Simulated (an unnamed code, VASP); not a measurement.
## Rh in VASP and in the unnamed code

```
Rh
1.0
    -1.51426    1.51426    1.51426
     1.51426   -1.51426    1.51426
     1.51426    1.51426   -1.51426
Rh
1
Direct
  0.00000 0.00000 0.00000
```

Alike in both runs: functional PBEsol; k mesh 20 × 20 × 20; occupations gaussian, width 0.1 eV; no spin polarisation.

The unnamed code relaxed the structure, and its values are those at the end. VASP's run is a single point on that final structure, the one shown.

|  | VASP | unnamed code |
| --- | --- | --- |
| version | VASP 6.6.1 | unnamed code |
| potentials or method | VASP PAW PBE potentials, release 64 (Rh_pv) | scalar-relativistic, plane waves, PAW |
| plane-wave cutoff (eV) | 500 | 420 |
| valence electrons in the cell | 15 | 17 |

The unnamed code gave:

- gap on the k mesh at the Fermi level (eV): none
- pressure (GPa): 0.0

Task: What did VASP give for the same quantities?

Result: gap on the k mesh at the Fermi level (eV): none; pressure (GPa): -0.1.

VASP's potentials were made for PBE, not for PBEsol, and the unnamed code warns of the same on its side. A gap of «none» marks a metal or a gap that the smearing closes. VASP's potentials hold 15 valence electrons a cell and the unnamed code's 17, so a difference there can come from the potentials and not from the codes.

Cost of the runs:

- unnamed code: 6.9 s of wall time on 2 threads of an Intel Xeon Platinum 8259CL (Skylake/Cascade Lake), started by `dft run input.yaml --threads 2 --pin off --max-ram 5120MiB --backend cpu --events-out ev --progress --plain --runs-dir out`.

Each run was timed once on a host shared with other jobs, which can slow it. The unnamed code's time covers its whole relaxation, of 4 steps. The unnamed code was a development build.
